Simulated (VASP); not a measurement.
# InOs (R-3m) in VASP: a series of runs

Runs on InOs. Level: PBE. Tasks: single point.

Program: VASP 6.6.1. These are calculated values, not measurements. Logs are shortened: lines on timing, memory, paths and dates and some standing lists are left out, and cuts for length are marked.

### Step 1. The cell of the first run

The structure is trigonal, space group R-3m (No. 166). The conventional cell has a = 2.997 Å, b = 2.997 Å, c = 13.405 Å, α = 90.00°, β = 90.00°, γ = 120.00°. In (site symmetry -3m) has 6 Os at 2.83 Å and 6 In at 3.00 Å within 3.7 Å. Os (site symmetry -3m) has 6 In at 2.83 Å and 6 Os at 3.00 Å within 3.7 Å.

The cell was generated, and may not be a known phase.

### Step 2. Single point, PBE

INCAR

```
SYSTEM = InOs
PREC = Accurate
ENCUT = 520
EDIFF = 1E-6
ISMEAR = 0
SIGMA = 0.1
LREAL = .FALSE.
LASPH = .TRUE.
NELM = 60
ALGO = Normal
ISIF = 2
LWAVE = .FALSE.
LCHARG = .FALSE.
GGA = PE
NBANDS = 18
```

KPOINTS

```
Automatic mesh
0
G
  6 6 6
  0 0 0
```

POSCAR

```
InOs
1.0
    1.4984053715      0.8651047446      4.4684043367
   -1.4984053715      0.8651047446      4.4684043367
    0.0000000000     -1.7302094892      4.4684043367
In Os
1 1
Direct
    0.7500005196      0.7500005196      0.7500005196
    0.2500014804      0.2500014804      0.2500014804
```

Potentials or basis: VASP PAW PBE potentials, release 64 (In_d, Os).

On the command line:

```console
$ cat potpaw_PBE.64/In_d/POTCAR potpaw_PBE.64/Os/POTCAR > POTCAR
$ mpirun -np 1 vasp_std > vasp.out
```

OUTCAR:

```text
SYSTEM = InOs
   PREC = Accurate
   ENCUT = 520
   EDIFF = 1E-6
   ISMEAR = 0
   LREAL = .FALSE.
   LASPH = .TRUE.
   NELM = 60
   ISIF = 2
   GGA = PE

 ion  position               nearest neighbor table
   1  0.750  0.750  0.750-   2 2.83   2 2.83   2 2.83   2 2.83   2 2.83   2 2.83
   2  0.250  0.250  0.250-   1 2.83   1 2.83   1 2.83   1 2.83   1 2.83   1 2.83

  LATTYP: Found a trigonal (rhomboedric) cell.
 ALAT       =     4.7916867795
 COS(alpha) =     0.8044256953

  Lattice vectors:

 A1 = (   1.4984053715,   0.8651047446,   4.4684043367)
 A2 = (  -1.4984053715,   0.8651047446,   4.4684043367)
 A3 = (   0.0000000000,  -1.7302094892,   4.4684043367)

Analysis of symmetry for initial positions (statically):
=====================================================================
 Subroutine PRICEL returns:
 Original cell was already a primitive cell.

 Routine SETGRP: Setting up the symmetry group for a
 trigonal (rhombohedral) supercell.

 Subroutine GETGRP returns: Found 12 space group operations
 (whereof  6 operations were pure point group operations)
 out of a pool of 12 trial point group operations.

The static configuration has the point symmetry C_3v.
 The point group associated with its full space group is D_3d.

Analysis of symmetry for dynamics (positions and initial velocities):
=====================================================================
 Subroutine PRICEL returns:
 Original cell was already a primitive cell.

 Routine SETGRP: Setting up the symmetry group for a
 trigonal (rhombohedral) supercell.

 Subroutine GETGRP returns: Found 12 space group operations
 (whereof  6 operations were pure point group operations)
 out of a pool of 12 trial point group operations.

The dynamic configuration has the point symmetry C_3v.
 The point group associated with its full space group is D_3d.

 Subroutine INISYM returns: Found 12 space group operations
 (whereof  6 operations are pure point group operations),
 and found     1 'primitive' translations

----------------------------------------------------------------------------------------

                                     Primitive cell

  volume of cell :      34.7538

  direct lattice vectors                    reciprocal lattice vectors
     1.498405372  0.865104745  4.468404337     0.333688072  0.192654898  0.074597845
    -1.498405372  0.865104745  4.468404337    -0.333688072  0.192654898  0.074597845
     0.000000000 -1.730209489  4.468404337     0.000000000 -0.385309797  0.074597845

  length of vectors
     4.791686779  4.791686779  4.791686779     0.392464620  0.392464620  0.392464620

  position of ions in fractional coordinates (direct lattice)
     0.750000520  0.750000520  0.750000520
     0.250001480  0.250001480  0.250001480

  ion indices of the primitive-cell ions
   primitive index   ion index
                 1           1
                 2           2

----------------------------------------------------------------------------------------

 KPOINTS: Automatic mesh

Automatic generation of k-mesh.
 Grid dimensions read from file:
 generate k-points for:    6    6    6

 Generating k-lattice:

  Cartesian coordinates                     Fractional coordinates (reciprocal lattice)
     0.055614679  0.032109150  0.012432974     0.166666667  0.000000000 -0.000000000
    -0.055614679  0.032109150  0.012432974     0.000000000  0.166666667 -0.000000000
     0.000000000 -0.064218299  0.012432974    -0.000000000 -0.000000000  0.166666667

  Length of vectors
     0.065410770  0.065410770  0.065410770

  Shift w.r.t. Gamma in fractional coordinates (k-lattice)
     0.000000000  0.000000000  0.000000000

 Subroutine IBZKPT returns following result:
 ===========================================

 Found     32 irreducible k-points:

 Following reciprocal coordinates:
            Coordinates               Weight
  0.000000  0.000000  0.000000      1.000000
  0.166667 -0.000000 -0.000000      6.000000
  0.333333  0.000000 -0.000000      6.000000
  0.500000 -0.000000 -0.000000      3.000000
  0.166667  0.166667 -0.000000      6.000000
  0.333333  0.166667 -0.000000     12.000000
[... 16 lines left out ...]
  0.500000  0.500000  0.166667      6.000000
 -0.333333  0.500000  0.166667     12.000000
 [... further k-points ...]
   k-points           NKPTS =     32   k-points in BZ     NKDIM =     32   number of bands    NBANDS=     18
   number of dos      NEDOS =    301   number of ions     NIONS =      2
   total plane-waves  NPLWV =  46656
   dimension x,y,z NGX =    36 NGY =   36 NGZ =   36
   dimension x,y,z NGXF=    72 NGYF=   72 NGZF=   72
   ions per type =               1   1
   NGX,Y,Z   is equivalent  to a cutoff of  12.49, 12.49, 12.49 a.u.
   NGXF,Y,Z  is equivalent  to a cutoff of  24.98, 24.98, 24.98 a.u.
 SYSTEM =  InOs
   PREC   = accura    normal or accurate (medium, high low for compatibility)
   ISTART =      0    job   : 0-new  1-cont  2-samecut
   ICHARG =      2    charge: 1-file 2-atom 10-const
   ISPIN  =      1    spin polarized calculation?
   LNONCOLLINEAR =      F non collinear calculations
   LSORBIT =      F    spin-orbit coupling
   LASPH  =      T    aspherical Exc in radial PAW
   ENCUT  =  520.0 eV  38.22 Ry    6.18 a.u.   8.91  8.91  8.91*2*pi/ulx,y,z
   NELM   =     60;   NELMIN=  2; NELMDL= -5     # of ELM steps
   EDIFF  = 0.1E-05   stopping-criterion for ELM
   LREAL  =      F    real-space projection
   EDIFFG = 0.1E-04   stopping-criterion for IOM
   NSW    =      0    number of steps for IOM
   IBRION =     -1    ionic relax: 0-MD 1-quasi-New 2-CG
   NFREE  =      0    steps in history (QN), initial steepest desc. (CG)
   ISIF   =      2    stress and relaxation
   ISYM   =      2    0-nonsym 1-usesym 2-fastsym
   POTIM  = 0.5000    time-step for ionic-motion
   TEBEG  =    0.0;   TEEND  =   0.0 temperature during run
   PSTRESS=    0.0 pullay stress
   NELECT =      21.0000    total number of electrons
   NUPDOWN=      -1.0000    fix difference up-down
   EMIN   =  10.00;   EMAX   =-10.00  energy-range for DOS
   EFERMI =   0.00;   METHOD = LEGACY
   ISMEAR =     0;   SIGMA  =   0.10  broadening in eV -4-tet -1-fermi 0-gaus
   EFERMI_NEDOS =   21; number of points for ismear=-14 and -15
   IALGO  =     38    algorithm
   IMIX   =      4    mixing-type and parameters
     AMIX     =   0.40;   BMIX     =  1.00
     AMIX_MAG =   1.60;   BMIX_MAG =  1.00
  volume/ion in A,a.u.               =      17.38       117.26
  Fermi-wavevector in a.u.,A,eV,Ry     =   1.384036  2.615449 26.062713  1.915555
  Thomas-Fermi vector in A             =   2.508578
   LORBIT       =      0    0 simple, 1 ext, 2 COOP (PROOUT), +10 PAW based schemes
   GGA     = PE    functional components
   LHFCALC =     F    Hartree Fock is set to
   AEXX    =    0.0000 exact exchange contribution
   IVDW    =     0    specifies the selected vdW correction
   LEPSILON=     F    determine dielectric tensor
   LRPA    =     F    only Hartree local field effects (RPA)
 non-spin polarized calculation
 Gauss-broadening in eV      SIGMA  =   0.10
  energy-cutoff  :      520.00
  volume of cell :       34.75
 maximum number of plane-waves:       964
   NGX = 17   NGY = 17   NGZ = 17

 number of electron      21.0000004 magnetization

 Free energy of the ion-electron system (eV)
  ---------------------------------------------------
  ext. energy  EPLUGINS =         0.00000000
  ---------------------------------------------------
  free energy    TOTEN  =       -12.49874972 eV

  energy without entropy =      -12.48826784  energy(sigma->0) =      -12.49350878

 E-fermi :   9.5624     XC(G=0): -12.5561

 val. band max:        9.5452425706   @ k =   0.3333   0.3333   0.1667
 cond. band min:       9.5703182594   @ k =   0.3333   0.3333   0.3333
 fundamental gap:      0.0250756888
 Fermi energy:         9.5624352820

 k-point     1 :       0.0000    0.0000    0.0000
  band No.  band energies     occupation
      1      -5.3833      2.00000
      2      -5.3189      2.00000
      3      -5.3189      2.00000
      4      -4.8187      2.00000
      5      -4.8187      2.00000
      6      -1.4181      2.00000
[... 10 lines left out ...]
     17      22.7118      0.00000
     18      26.4739      0.00000

 k-point     2 :       0.1667   -0.0000   -0.0000
  band No.  band energies     occupation
      1      -5.4100      2.00000
      2      -5.2127      2.00000
      3      -5.1586      2.00000
      4      -4.9301      2.00000
      5      -4.8360      2.00000
      6      -0.6761      2.00000
[... 10 lines left out ...]
     17      23.0234      0.00000
     18      24.3036      0.00000

 k-point     3 :       0.3333    0.0000   -0.0000
  band No.  band energies     occupation
      1      -5.5732      2.00000
      2      -5.1414      2.00000
      3      -4.9148      2.00000
      4      -4.8809      2.00000
      5      -4.8112      2.00000
      6       1.4627      2.00000
[... 10 lines left out ...]
     17      20.7954      0.00000
     18      23.0921      0.00000

 k-point     4 :       0.5000   -0.0000   -0.0000
  band No.  band energies     occupation
      1      -5.6553      2.00000
      2      -5.2416      2.00000
      3      -4.8926      2.00000
      4      -4.7752      2.00000
      5      -4.6389      2.00000
      6       3.7494      2.00000
[... 375 lines left out ...]
      4      -4.9212      2.00000
      5      -4.7517      2.00000
      6       3.3926      2.00000
[... 10 lines left out ...]
     17      20.3629      0.00000
     18      24.4058      0.00000

 k-point    23 :       0.5000    0.5000    0.1667
  band No.  band energies     occupation
      1      -5.5945      2.00000
      2      -5.2221      2.00000
      3      -4.9350      2.00000
      4      -4.9031      2.00000
      5      -4.8090      2.00000
      6       2.1405      2.00000
[... 10 lines left out ...]
     17      21.9602      0.00000
     18      23.8575      0.00000

 k-point    24 :      -0.3333    0.5000    0.1667
  band No.  band energies     occupation
      1      -5.4894      2.00000
      2      -5.2666      2.00000
      3      -4.9899      2.00000
      4      -4.9243      2.00000
      5      -4.7458      2.00000
      6       3.6838      2.00000
[... 10 lines left out ...]
     17      21.6395      0.00000
     18      23.9552      0.00000

 [... further k-points ...]

------------------------ aborting loop because EDIFF is reached ----------------------------------------

  FORCE on cell =-STRESS in cart. coord.  units (eV):
  Direction    XX          YY          ZZ          XY          YZ          ZX
  --------------------------------------------------------------------------------------
  -------------------------------------------------------------------------------------
  Total       -0.0227673     -0.0227673     -0.0929420      0.0000000      0.0000000      0.0000000
  in kB       -1.0495898     -1.0495898     -4.2847066      0.0000000      0.0000000      0.0000000
  external PRESSURE =      -2.1279621 kB  Pullay stress =       0.0000000 kB

 VOLUME and BASIS-vectors are now :
 -----------------------------------------------------------------------------
  energy-cutoff  :      520.00
  volume of cell :       34.75
      direct lattice vectors                 reciprocal lattice vectors
     1.498405372  0.865104745  4.468404337     0.333688072  0.192654898  0.074597845
    -1.498405372  0.865104745  4.468404337    -0.333688072  0.192654898  0.074597845
     0.000000000 -1.730209489  4.468404337     0.000000000 -0.385309797  0.074597845

 POSITION                                       TOTAL-FORCE (eV/Angst)
 -----------------------------------------------------------------------------------
      0.00000      0.00000     10.05392         0.000000      0.000000     -0.000000
      0.00000      0.00000      3.35132         0.000000      0.000000      0.000000
 -----------------------------------------------------------------------------------
    total drift:                                0.000000     -0.000000      0.000802

  FREE ENERGIE OF THE ION-ELECTRON SYSTEM (eV)
  ---------------------------------------------------
  free  energy   TOTEN  =       -12.4987497213 eV

  energy  without entropy=      -12.4882678441  energy(sigma->0) =      -12.49350878
```

Wall time 13 s (1 thread of Intel Xeon 6975P-C (Granite Rapids), shared host); peak memory 0.21 GiB.

Results:

| Item | Value |
| --- | --- |
| Free energy | -12.4987 eV |
| Pressure | -0.2 GPa |
| Band gap on the k mesh | zero (an odd number of electrons rules out a gap without spin polarisation) |

Stress tensor (GPa, compression positive):
```
-0.10  0.00  0.00
 0.00 -0.10  0.00
 0.00  0.00 -0.43
```

Caveat: the k points lie up to 0.41 Å⁻¹ apart, too coarse for converged energies and pressures of a metal; spin-orbit coupling is left out, which moves the levels of the heavy elements.

### Step 3. Single point, PBE

INCAR

```
PREC = Accurate
ENCUT = 520
EDIFF = 1E-6
ISMEAR = 0
SIGMA = 0.2
LREAL = False
LASPH = True
NELM = 100
ALGO = Fast
ISIF = 2
LWAVE = False
LCHARG = True
GGA = PE
LELF = True
LVHAR = True
NBANDS = 29
```

KPOINTS

```
regular mesh
0
Gamma
  8 8 4
```

POSCAR

```
InOs
1.0
   -1.5069828785      2.6101709118      0.0000000000
    0.0000000000     -1.7401139412      4.4223679834
    4.5209486356      2.6101709118      0.0000000000
In Os
2 2
Direct
    0.5000000000      0.0000000000      0.5000000000
    0.0000000000      0.0000000000      0.0000000000
    0.7500000000      0.5000000000      0.2500000000
    0.2500000000      0.5000000000      0.7500000000
```

Potentials or basis: VASP PAW PBE potentials, release 64 (In_d, Os).

On the command line:

```console
$ cat potpaw_PBE.64/In_d/POTCAR potpaw_PBE.64/Os/POTCAR > POTCAR
$ mpirun -np 1 vasp_std > vasp.out
```

Wall time 61 s (1 thread of Intel Xeon 6975P-C (Granite Rapids), shared host); peak memory 0.27 GiB.

The run converged. Its results:

| Item | Value |
| --- | --- |
| Free energy | -25.0750 eV |
| Pressure | 0.0 GPa |
| Band gap on the k mesh | zero (bands 21 and 22 overlap by 1.22 eV) |

Stress tensor (GPa, compression positive):
```
 0.18  0.30 -0.04
 0.30 -0.16 -0.03
-0.04 -0.03  0.04
```

Levels at points of the mesh, in eV from the Fermi level:
```csv
k point,band 18,band 19,band 20,band 21,band 22,band 23,band 24,band 25
"(0.00, 0.00, 0.00)",-1.54,-1.54,-1.07,0.19,0.19,1.61,2.78,3.62
"(0.50, 0.00, 0.00)",-2.15,-1.69,-1.69,0.40,0.40,2.82,2.82,3.09
"(0.00, 0.50, 0.00)",-1.70,-1.24,-0.33,-0.20,-0.03,-0.03,1.62,3.10
"(0.00, 0.00, 0.50)",-2.08,-0.46,-0.46,-0.21,-0.21,1.73,1.73,4.99
"(0.50, 0.00, 0.50)",-1.24,-1.07,-0.33,-0.20,1.61,1.63,2.79,3.10
"(0.00, 0.50, 0.50)",-1.74,-0.81,-0.81,-0.41,-0.41,-0.13,-0.13,6.16
```

Caveat: spin-orbit coupling is left out, which moves the levels of the heavy elements.

(Continued in part 2 of 2.)

The gap in the log of VASP goes by the Fermi energy; the results here count the filled bands.